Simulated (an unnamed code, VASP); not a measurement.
**One calculation of Al3Cu, two programs**

The input INCAR:

```
PREC = Accurate ; ENCUT = 520
EDIFF = 1E-7 ; ISMEAR = 0
SIGMA = 0.1 ; LREAL = F
LASPH = T ; NELM = 80
ALGO = Fast ; ISIF = 2
LWAVE = F ; LCHARG = T
GGA = PS ; LELF = T
LVHAR = T ; NBANDS = 18
```

Contents of KPOINTS:

```
Automatic mesh
0
Gamma
  12 12 12
```

File POSCAR:

```
Al3Cu
1.0
    3.8128956912      0.0000000000      0.0000000000
    0.0000000000      3.8128956912      0.0000000000
    0.0000000000      0.0000000000      3.8128956912
Al Cu
3 1
Direct
    0.0000000000      0.5000000000      0.5000000000
    0.5000000000      0.0000000000      0.5000000000
    0.5000000000      0.5000000000      0.0000000000
    0.0000000000      0.0000000000      0.0000000000
```

Input for the unnamed code:

```yaml
crystal:
  lattice:
    - [3.8128956912, 0.0, 0.0]
    - [0.0, 3.8128956912, 0.0]
    - [0.0, 0.0, 3.8128956912]
  atoms:
    - { symbol: Al, position: [0.0, 0.5, 0.5] }
    - { symbol: Al, position: [0.5, 0.0, 0.5] }
    - { symbol: Al, position: [0.5, 0.5, 0.0] }
    - { symbol: Cu, position: [0.0, 0.0, 0.0] }
basis:
  ecutwfc: 420
kpoints:
  mp_grid: { grid: [12, 12, 12] }
hamiltonian:
  xc: pbesol
scf:
  occupations: { method: gaussian, width: 0.1 }
output:
  forces: true
  stress: true
  eigenvalues: true
```

Alike in both runs: task single point; functional PBEsol; k mesh 12 × 12 × 12; occupations gaussian, width 0.1 eV; no spin polarisation.

|  | VASP | unnamed code |
| --- | --- | --- |
| version | VASP 6.6.1 | unnamed code |
| potentials or method | VASP PAW PBE potentials, release 64 (Al, Cu) | scalar-relativistic, plane waves, PAW |
| plane-wave cutoff (eV) | 520 | 420 |
| valence electrons in the cell | 20 | 28 |

VASP gave:

```
gap on the k mesh at the Fermi level (eV) : none
pressure (GPa)                            : 7.4
```

Question: What did the unnamed code give for the same quantities?

Answer: gap on the k mesh at the Fermi level (eV): none; pressure (GPa): 7.1.

VASP's potentials were made for PBE, not for PBEsol. A gap of «none» marks a metal or a gap that the smearing closes. VASP's potentials hold 20 valence electrons a cell and the unnamed code's 28, so a difference there can come from the potentials and not from the codes.

How long it took:

- unnamed code: 2.6 s of wall time on 1 thread of an Intel Xeon 6975P-C (Granite Rapids), started by `dft run input.yaml --threads 1 --pin off --max-ram 2560MiB --backend cpu --events-out ev --progress --plain --runs-dir out`.

Each time is that of a single run on a host shared with other jobs, which can slow it. A time includes anything else that the run computed. The unnamed code was a development build. These times show the scale of the cost.
